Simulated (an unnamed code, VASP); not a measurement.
## HfNiO4 in VASP and in the unnamed code

```
Hf Ni O
1.0
     4.07203    0.00000    0.00000
    -2.03602    3.52648    0.00000
     0.00000    0.00000    4.42923
Hf Ni O
1 1 4
Direct
  0.00000 0.00000 0.50000
  0.00000 0.00000 0.00000
  0.33333 0.66667 0.17712
  0.66667 0.33333 0.17712
  0.66667 0.33333 0.82288
  0.33333 0.66667 0.82288
```

Alike in both runs: task single point; functional PBE; k mesh 6 × 6 × 4; occupations gaussian, width 0.1 eV; collinear spin.

|  | VASP | unnamed code |
| --- | --- | --- |
| version | VASP 6.6.1 | unnamed code |
| potentials or method | VASP PAW PBE potentials, release 64 (Hf_pv, Ni, O) | scalar-relativistic, plane waves, PAW |
| plane-wave cutoff (eV) | 520 | 420 |
| valence electrons in the cell | 44 | 68 |

The unnamed code gave:

| Quantity | Value |
| --- | --- |
| gap on the k mesh at the Fermi level (eV) | none |
| pressure (GPa) | 3.2 |
| traceless stress, the component that is largest in VASP (GPa) | 3.39 |
| rms of the force components (eV/Å) | 0.679 |
| net moment per atom (μB) | 0.11 |
| size of the moment on the site where the two differ most (μB) | 0.03 |

Problem. What did VASP give for the same quantities?

Solution. gap on the k mesh at the Fermi level (eV): none; pressure (GPa): 2.5; traceless stress, the component that is largest in VASP (GPa): 3.82; rms of the force components (eV/Å): 0.738; net moment per atom (μB): 0.12; size of the moment on the site where the two differ most (μB): 0.07.

Site moments also hang on the region over which each program counts them. Atom by atom the forces differ by 0.058 eV/Å (rms over components). A gap of «none» marks a metal or a gap that the smearing closes. With one functional, cell and mesh, what is left measures potentials, basis and numerics. VASP's potentials hold 44 valence electrons a cell and the unnamed code's 68, so a difference there can come from the potentials and not from the codes.

Neither program's run includes spin-orbit coupling.

How long it took:

|  | VASP | unnamed code |
| --- | --- | --- |
| wall time | not given | 11 s |
| run on | 1 core | 1 thread |
| processor | Intel Xeon 6975P-C (Granite Rapids) | Intel Xeon 6975P-C (Granite Rapids) |
| launch command | `mpirun -np 1 vasp_std > vasp.out` | `dft run input.yaml --threads 1 --pin off --max-ram 2560MiB --backend cpu --events-out ev --progress --plain --runs-dir out` |

Each run was timed once on a shared host, so it is rough. A time includes anything else that the run computed. The unnamed code was a development build. These times show the scale of the cost.
